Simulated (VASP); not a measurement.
A run of VASP 6.6.1 is set up as follows.

The input INCAR:

```
SYSTEM = Li3ReBi
PREC = Accurate
ENCUT = 1000
EDIFF = 1E-6
ISMEAR = 0
SIGMA = 0.1
LREAL = .FALSE.
LASPH = .TRUE.
NELM = 300
ALGO = All
ISIF = 2
LWAVE = .FALSE.
LCHARG = .FALSE.
GGA = PE
NBANDS = 42
GGA_COMPAT = .FALSE.
ISEARCH = 1
KPAR = 4
```

The input KPOINTS:

```
Automatic mesh
0
G
  6 6 6
  0 0 0
```

File POSCAR:

```
Li3ReBi
1.0
    4.1320940009      2.3856655837      3.4814387761
   -4.1320940009      2.3856655837      3.4814387761
    0.0000000000     -4.7713311674      3.4814387762
Li Re Bi
6 2 2
Direct
    0.0780037594      0.4219962406      0.7500000000
    0.4219962406      0.7500000000      0.0780037594
    0.9219962406      0.5780037594      0.2500000000
    0.2500000000      0.9219962406      0.5780037594
    0.5780037594      0.2500000000      0.9219962406
    0.7500000000      0.0780037594      0.4219962406
    0.7500000000      0.7500000000      0.7500000000
    0.2500000000      0.2500000000      0.2500000000
    0.5000000000      0.5000000000      0.5000000000
    0.0000000000      0.0000000000      0.0000000000
```

Potentials or basis: VASP PAW PBE potentials, release 64 (Li_sv, Re, Bi_d).

Launch:

```console
$ cat potpaw_PBE.64/Li_sv/POTCAR potpaw_PBE.64/Re/POTCAR potpaw_PBE.64/Bi_d/POTCAR > POTCAR
$ mpirun -np 4 vasp_std > vasp.out
```

Predict the band gap on the k mesh.

zero (bands 31 and 32 overlap by 0.32 eV).

Predict the pressure.

0.0 GPa.

Forces on the atoms (eV/Å):
```
Li  -0.003  0.000  0.000
Li   0.001  0.003  0.000
Li   0.003  0.000  0.000
Li  -0.001  0.003  0.000
Li  -0.001 -0.003  0.000
Li   0.001 -0.003  0.000
Re   0.000  0.000  0.000
Re   0.000  0.000  0.000
Bi   0.000  0.000  0.000
Bi   0.000  0.000  0.000
```

Caveat: spin-orbit coupling is left out, which moves the levels of the heavy elements.

Time and hardware: the PBE single point behind this (10 atoms in its input) took 17 min (wall time) on 4 MPI ranks of Intel Xeon Platinum 8259CL (Skylake/Cascade Lake). The host was shared with other jobs, which can slow a run.
